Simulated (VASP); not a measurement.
# B (P1) in VASP: single point with PBEsol

Aim: the single point of B with PBEsol.

Program: VASP 6.6.1. These are calculated values, not measurements. Logs are shortened: lines on timing, memory, paths and dates and some standing lists are left out, and cuts for length are marked.

### 1 The cell of the first run

The typed cell holds 12 atoms: a = 2.876 Å, b = 5.778 Å, c = 5.897 Å, α = 100.57°, β = 90.01°, γ = 104.39°.

### 2 Single point, PBEsol

Input file INCAR:

```
SYSTEM = B
  ALGO = Normal
  EDIFF = 1E-6
  ENCUT = 520
  GGA = PS
  ISIF = 2
  ISMEAR = 0
  LASPH = .True.
  LCHARG = .True.
  LELF = .True.
  LREAL = .False.
  LVHAR = .True.
  LWAVE = .False.
  NBANDS = 30
  NELM = 100
  PREC = Accurate
  SIGMA = 0.1
```

Input file KPOINTS:

```
k-points
0
Gamma
  12 8 6
  0 0 0
```

Input file POSCAR:

```
B
1.0
    2.8757556637     -0.0212453688      0.0023180726
   -1.3944283281      5.6076398379     -0.0197804713
   -0.0133552008     -1.0970565131      5.7936169136
B
12
Direct
    0.6438284946      0.6196205387      0.5874077735
    0.8763745979      0.0861858705      0.0117356627
    0.2925370195      0.9185147620      0.9806927958
    0.5109043796      0.3538289265      0.3829761264
    0.7668331776      0.8690428360      0.1830405951
    0.1608563001      0.6541393525      0.7550411035
    0.7798220725      0.8955572043      0.7441501183
    0.7972633136      0.9247343528      0.4686537270
    0.1487089867      0.6295448978      0.0499951832
    0.0210616742      0.3743918303      0.1677930325
    0.3715301297      0.0737486534      0.4446056084
    0.6232268841      0.5785457452      0.2399152936
```

Potentials or basis: VASP PAW PBE potentials, release 64 (B).

Run with:

```bash
$ cat potpaw_PBE.64/B/POTCAR > POTCAR
$ mpirun -np 1 vasp_std > vasp.out
```

OUTCAR:

```text
SYSTEM = B
   EDIFF = 1E-6
   ENCUT = 520
   GGA = PS
   ISIF = 2
   ISMEAR = 0
   LASPH = .True.
   LREAL = .False.
   NELM = 100
   PREC = Accurate

 ion  position               nearest neighbor table
   1  0.644  0.620  0.587-   7 1.64   4 1.73   6 1.73   6 1.74   8 1.96  12 2.02
   2  0.876  0.086  0.012-  10 1.70   3 1.71   3 1.71   5 1.72   7 1.73
   3  0.293  0.919  0.981-   2 1.71   2 1.71   9 1.74   6 1.79   5 1.92   5 1.92   7 1.99   7 1.99

   4  0.511  0.354  0.383-  12 1.64  11 1.67   1 1.73  10 1.94  10 1.94
   5  0.767  0.869  0.183-   8 1.65   2 1.72  12 1.72   3 1.92   3 1.92   9 2.02   9 2.02
   6  0.161  0.654  0.755-   1 1.73   1 1.74   9 1.77   3 1.79   7 1.98   7 1.99
   7  0.780  0.896  0.744-   1 1.64   8 1.66   2 1.73   6 1.98   6 1.99   3 1.99   3 1.99
   8  0.797  0.925  0.469-   5 1.65   7 1.66  11 1.68  11 1.68   1 1.96  12 2.14
   9  0.149  0.630  0.050-  10 1.70   3 1.74   6 1.77  12 1.88  12 1.88   5 2.02   5 2.02
  10  0.021  0.374  0.168-   2 1.70   9 1.70  12 1.84  12 1.84   4 1.94   4 1.94
  11  0.372  0.074  0.445-   4 1.67   8 1.68   8 1.68
  12  0.623  0.579  0.240-   4 1.64   5 1.72  10 1.84  10 1.84   9 1.88   9 1.88   1 2.02   8 2.14

  LATTYP: Found a triclinic cell.
 ALAT       =     5.7794843001
 B/A-ratio  =     0.4975937169
 C/A-ratio  =     1.0202613510
 COS(alpha) =     0.0000984160
 COS(beta)  =     0.1833828592
 COS(gamma) =     0.2491576282

  Lattice vectors:

 A1 = (   1.4813273356,   5.5863944691,  -0.0174623987)
 A2 = (   2.8757556637,  -0.0212453688,   0.0023180726)
 A3 = (   0.0133552008,   1.0970565131,  -5.7936169136)

Analysis of symmetry for initial positions (statically):
=====================================================================
 Subroutine PRICEL returns:
 Original cell was already a primitive cell.

 Routine SETGRP: Setting up the symmetry group for a
 triclinic supercell.

 Subroutine GETGRP returns: Found  1 space group operations
 (whereof  1 operations were pure point group operations)
 out of a pool of  2 trial point group operations.

The static configuration has the point symmetry C_1 .

Analysis of symmetry for dynamics (positions and initial velocities):
=====================================================================
 Subroutine PRICEL returns:
 Original cell was already a primitive cell.

 Routine SETGRP: Setting up the symmetry group for a
 triclinic supercell.

 Subroutine GETGRP returns: Found  1 space group operations
 (whereof  1 operations were pure point group operations)
 out of a pool of  2 trial point group operations.

The dynamic configuration has the point symmetry C_1 .

 Subroutine INISYM returns: Found  1 space group operations
 (whereof  1 operations are pure point group operations),
 and found     1 'primitive' translations

----------------------------------------------------------------------------------------

                                     Primitive cell

  volume of cell :      93.1987

  direct lattice vectors                    reciprocal lattice vectors
     2.875755664 -0.021245369  0.002318073     0.348361226  0.086686262  0.017217597
    -1.394428328  5.607639838 -0.019780471     0.001293414  0.178769188  0.033854012
    -0.013355201 -1.097056513  5.793616914    -0.000134966  0.000575667  0.172712444

  length of vectors
     2.875835075  5.778446693  5.896584460     0.359397409  0.181951064  0.172713456

  position of ions in fractional coordinates (direct lattice)
     0.643828495  0.619620539  0.587407773
     0.876374598  0.086185871  0.011735663
     0.292537020  0.918514762  0.980692796
     0.510904380  0.353828927  0.382976126
     0.766833178  0.869042836  0.183040595
     0.160856300  0.654139353  0.755041103
     0.779822072  0.895557204  0.744150118
     0.797263314  0.924734353  0.468653727
     0.148708987  0.629544898  0.049995183
     0.021061674  0.374391830  0.167793033
     0.371530130  0.073748653  0.444605608
     0.623226884  0.578545745  0.239915294

  ion indices of the primitive-cell ions
   primitive index   ion index
                 1           1
                 2           2
                 3           3
                 4           4
                 5           5
                 6           6
                 7           7
                 8           8
                 9           9
                10          10
                11          11
                12          12

----------------------------------------------------------------------------------------

 KPOINTS: k-points

Automatic generation of k-mesh.
 Grid dimensions read from file:
 generate k-points for:   12    8    6

 Generating k-lattice:

  Cartesian coordinates                     Fractional coordinates (reciprocal lattice)
     0.029030102  0.007223855  0.001434800     0.083333333  0.000000000  0.000000000
     0.000161677  0.022346149  0.004231751     0.000000000  0.125000000  0.000000000
    -0.000022494  0.000095944  0.028785407     0.000000000  0.000000000  0.166666667

  Length of vectors
     0.029949784  0.022743883  0.028785576

  Shift w.r.t. Gamma in fractional coordinates (k-lattice)
     0.000000000  0.000000000  0.000000000

 Subroutine IBZKPT returns following result:
 ===========================================

 Found    292 irreducible k-points:

 Following reciprocal coordinates:
            Coordinates               Weight
  0.000000  0.000000  0.000000      1.000000
  0.083333  0.000000  0.000000      2.000000
  0.166667  0.000000  0.000000      2.000000
  0.250000  0.000000  0.000000      2.000000
  0.333333  0.000000  0.000000      2.000000
  0.416667  0.000000  0.000000      2.000000
[... 16 lines left out ...]
  0.250000  0.250000  0.000000      2.000000
  0.333333  0.250000  0.000000      2.000000
 [... further k-points ...]
   k-points           NKPTS =    292   k-points in BZ     NKDIM =    292   number of bands    NBANDS=     30
   number of dos      NEDOS =    301   number of ions     NIONS =     12
   total plane-waves  NPLWV =  55296
   dimension x,y,z NGX =    24 NGY =   48 NGZ =   48
   dimension x,y,z NGXF=    48 NGYF=   96 NGZF=   96
   ions per type =              12
   NGX,Y,Z   is equivalent  to a cutoff of  13.87, 13.81, 13.53 a.u.
   NGXF,Y,Z  is equivalent  to a cutoff of  27.75, 27.62, 27.07 a.u.
 SYSTEM =  B
   PREC   = accura    normal or accurate (medium, high low for compatibility)
   ISTART =      0    job   : 0-new  1-cont  2-samecut
   ICHARG =      2    charge: 1-file 2-atom 10-const
   ISPIN  =      1    spin polarized calculation?
   LNONCOLLINEAR =      F non collinear calculations
   LSORBIT =      F    spin-orbit coupling
   LASPH  =      T    aspherical Exc in radial PAW
   ENCUT  =  520.0 eV  38.22 Ry    6.18 a.u.   5.35 10.74 10.96*2*pi/ulx,y,z
   NELM   =    100;   NELMIN=  2; NELMDL= -5     # of ELM steps
   EDIFF  = 0.1E-05   stopping-criterion for ELM
   LREAL  =      F    real-space projection
   EDIFFG = 0.1E-04   stopping-criterion for IOM
   NSW    =      0    number of steps for IOM
   IBRION =     -1    ionic relax: 0-MD 1-quasi-New 2-CG
   NFREE  =      0    steps in history (QN), initial steepest desc. (CG)
   ISIF   =      2    stress and relaxation
   ISYM   =      2    0-nonsym 1-usesym 2-fastsym
   POTIM  = 0.5000    time-step for ionic-motion
   TEBEG  =    0.0;   TEEND  =   0.0 temperature during run
   PSTRESS=    0.0 pullay stress
   NELECT =      36.0000    total number of electrons
   NUPDOWN=      -1.0000    fix difference up-down
   EMIN   =  10.00;   EMAX   =-10.00  energy-range for DOS
   EFERMI =   0.00;   METHOD = LEGACY
   ISMEAR =     0;   SIGMA  =   0.10  broadening in eV -4-tet -1-fermi 0-gaus
   EFERMI_NEDOS =   21; number of points for ismear=-14 and -15
   IALGO  =     38    algorithm
   IMIX   =      4    mixing-type and parameters
     AMIX     =   0.40;   BMIX     =  1.00
     AMIX_MAG =   1.60;   BMIX_MAG =  1.00
  volume/ion in A,a.u.               =       7.77        52.41
  Fermi-wavevector in a.u.,A,eV,Ry     =   1.192264  2.253052 19.340587  1.421493
  Thomas-Fermi vector in A             =   2.328306
   LORBIT       =      0    0 simple, 1 ext, 2 COOP (PROOUT), +10 PAW based schemes
   GGA     = PS    functional components
   LHFCALC =     F    Hartree Fock is set to
   AEXX    =    0.0000 exact exchange contribution
   IVDW    =     0    specifies the selected vdW correction
   LEPSILON=     F    determine dielectric tensor
   LRPA    =     F    only Hartree local field effects (RPA)
 non-spin polarized calculation
 Gauss-broadening in eV      SIGMA  =   0.10
  energy-cutoff  :      520.00
  volume of cell :       93.20
 maximum number of plane-waves:      2536
 NGX is ok and might be reduce to    24

 number of electron      36.0000000 magnetization

 Free energy of the ion-electron system (eV)
  ---------------------------------------------------
  ext. energy  EPLUGINS =         0.00000000
  ---------------------------------------------------
  free energy    TOTEN  =       -80.83251875 eV

  energy without entropy =      -80.82535155  energy(sigma->0) =      -80.82893515

 E-fermi :   5.1836     XC(G=0): -11.2535

 val. band max:        5.1800309720   @ k =   0.3333   0.1250   0.3333
 cond. band min:       5.1946551133   @ k =   0.3333   0.0000   0.5000
 fundamental gap:      0.0146241413
 Fermi energy:         5.1835504501

 k-point     1 :       0.0000    0.0000    0.0000
  band No.  band energies     occupation
      1     -10.7637      2.00000
      2      -8.0539      2.00000
      3      -7.0638      2.00000
      4      -6.0623      2.00000
      5      -5.6035      2.00000
      6      -3.0127      2.00000
[... 22 lines left out ...]
     29      12.3808      0.00000
     30      13.1805      0.00000

 k-point     2 :       0.0833    0.0000    0.0000
  band No.  band energies     occupation
      1     -10.6640      2.00000
      2      -7.9698      2.00000
      3      -6.9751      2.00000
      4      -6.0261      2.00000
      5      -5.4419      2.00000
      6      -2.9470      2.00000
[... 22 lines left out ...]
     29      12.5765      0.00000
     30      12.9021      0.00000

 k-point     3 :       0.1667    0.0000    0.0000
  band No.  band energies     occupation
      1     -10.3655      2.00000
      2      -7.7181      2.00000
      3      -6.7114      2.00000
      4      -5.8611      2.00000
      5      -5.0239      2.00000
      6      -2.7647      2.00000
[... 22 lines left out ...]
     29      12.8592      0.00000
     30      13.1040      0.00000

 k-point     4 :       0.2500    0.0000    0.0000
  band No.  band energies     occupation
      1      -9.8704      2.00000
      2      -7.3012      2.00000
      3      -6.2820      2.00000
      4      -5.5237      2.00000
      5      -4.4460      2.00000
      6      -3.0403      2.00000
[... 22 lines left out ...]
     29      13.1766      0.00000
     30      13.6530      0.00000

 k-point     5 :       0.3333    0.0000    0.0000
  band No.  band energies     occupation
      1      -9.1847      2.00000
      2      -6.7274      2.00000
      3      -5.7259      2.00000
      4      -5.0827      2.00000
      5      -4.4578      2.00000
      6      -3.5381      2.00000
[... 22 lines left out ...]
     29      13.1209      0.00000
     30      13.5516      0.00000
[... 526 lines left out ...]
     29      12.5886      0.00000
     30      13.5209      0.00000

 k-point    22 :       0.1667    0.2500    0.0000
  band No.  band energies     occupation
      1     -10.2271      2.00000
      2      -8.0758      2.00000
      3      -6.7832      2.00000
      4      -6.2026      2.00000
      5      -4.1271      2.00000
      6      -2.8840      2.00000
[... 22 lines left out ...]
     29      13.2369      0.00000
     30      13.6174      0.00000

 k-point    23 :       0.2500    0.2500    0.0000
  band No.  band energies     occupation
      1      -9.7238      2.00000
      2      -7.6723      2.00000
      3      -6.3400      2.00000
      4      -5.7831      2.00000
      5      -3.8652      2.00000
      6      -2.8040      2.00000
[... 22 lines left out ...]
     29      13.5637      0.00000
     30      13.8821      0.00000

 k-point    24 :       0.3333    0.2500    0.0000
  band No.  band energies     occupation
      1      -9.0407      2.00000
      2      -7.0801      2.00000
      3      -5.7414      2.00000
      4      -5.3034      2.00000
      5      -4.5575      2.00000
      6      -2.8710      2.00000
[... 22 lines left out ...]
     29      13.3990      0.00000
     30      13.8717      0.00000

 [... further k-points ...]
[... 5 lines left out ...]
  --------------------------------------------------------------------------------------
  -------------------------------------------------------------------------------------
  Total        0.1457826      0.2121750      0.1605837      0.0004766     -0.0133199     -0.0012998
  in kB        2.5061459      3.6474964      2.7605922      0.0081941     -0.2289815     -0.0223457
  external PRESSURE =       2.9714115 kB  Pullay stress =       0.0000000 kB

 VOLUME and BASIS-vectors are now :
 -----------------------------------------------------------------------------
  energy-cutoff  :      520.00
  volume of cell :       93.20
      direct lattice vectors                 reciprocal lattice vectors
     2.875755664 -0.021245369  0.002318073     0.348361226  0.086686262  0.017217597
    -1.394428328  5.607639838 -0.019780471     0.001293414  0.178769188  0.033854012
    -0.013355201 -1.097056513  5.793616914    -0.000134966  0.000575667  0.172712444

 POSITION                                       TOTAL-FORCE (eV/Angst)
 -----------------------------------------------------------------------------------
      0.97963      2.81651      3.39245        -0.000250     -0.016115     -0.019478
      2.39990      0.45181      0.06832         0.000905      0.026451     -0.002309
     -0.45264      4.06861      5.66427        -0.001276      0.003481      0.000183
      0.97073      1.55314      2.21300        -0.000630     -0.015518      0.008513
      0.99096      4.65618      1.04505        -0.000277      0.001443     -0.004113
     -0.45965      2.83644      4.36185         0.000178     -0.010045     -0.000431
      0.98385      4.18902      4.29541         0.001048      0.017144      0.013874
      0.99700      4.65450      2.69876        -0.000967     -0.011169      0.010104
     -0.45087      3.47225      0.27754         0.000471     -0.003184     -0.003229
     -0.46374      1.91493      0.96477        -0.000595     -0.010541      0.001734
      0.95965     -0.08209      2.57528         0.000474      0.008168     -0.000832
      0.98230      2.96783      1.37998         0.000920      0.009887     -0.004018
 -----------------------------------------------------------------------------------
    total drift:                               -0.000009      0.000039     -0.000003

  FREE ENERGIE OF THE ION-ELECTRON SYSTEM (eV)
  ---------------------------------------------------
  free  energy   TOTEN  =       -80.8325187480 eV

  energy  without entropy=      -80.8253515471  energy(sigma->0) =      -80.82893515
```

Wall time 4.9 min (1 thread of Intel Xeon 6975P-C (Granite Rapids), shared host); peak memory 0.6 GiB.

Results:

| Quantity | Value |
| --- | --- |
| Free energy | -80.8325 eV |
| Pressure | 0.3 GPa |
| Largest force | 0.027 eV/Å |
| Band gap on the k mesh | zero (bands 18 and 19 overlap by 2.85 eV) |

Forces on the atoms (eV/Å):
```
B    0.000 -0.016 -0.019
B    0.001  0.026 -0.002
B   -0.001  0.003  0.000
B   -0.001 -0.016  0.009
B    0.000  0.001 -0.004
B    0.000 -0.010  0.000
B    0.001  0.017  0.014
B   -0.001 -0.011  0.010
B    0.000 -0.003 -0.003
B   -0.001 -0.011  0.002
B    0.000  0.008 -0.001
B    0.001  0.010 -0.004
```

Stress tensor (GPa, compression positive):
```
 0.25  0.00  0.00
 0.00  0.36 -0.02
 0.00 -0.02  0.28
```

Caveat: the PAW data sets were made with another functional, which shifts forces and pressure a little.
